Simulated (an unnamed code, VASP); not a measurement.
# Two plane-wave programs on Al

```
Al
1.0
     0.00000    1.99161    1.99161
     1.99161    0.00000    1.99161
     1.99161    1.99161    0.00000
Al
1
Cartesian
  0.0000 0.0000 0.0000
```

Alike in both runs: task single point; functional LDA; k mesh 14 × 14 × 14; occupations methfessel-paxton of order 1, width 1 eV; no spin polarisation.

```csv
,VASP,unnamed code
version,VASP 6.6.1,unnamed code
potentials or method,"VASP PAW LDA potentials, release 64 (Al), cutoff 520 eV","plane waves (420 eV) with PAW, scalar-relativistic"
valence electrons in the cell,3,3
```

```csv
,VASP,unnamed code,unnamed code less VASP
pressure (GPa),0.1,0.1,-0.08
```

LDA's correlation is that of Perdew and Zunger in VASP and of Perdew and Wang (1992) in the unnamed code.

Run times:

- unnamed code: 0.49 s of wall time on 2 threads of an Arm Neoverse V1, started by `dft run input.yaml --threads 2 --pin off --max-ram 5120MiB --backend cpu --events-out ev --progress --plain --runs-dir out`.

Each time is that of a single run on a host shared with other jobs, which can slow it. A time includes anything else that the run computed. The unnamed code was a development build. These times show the scale of the cost.
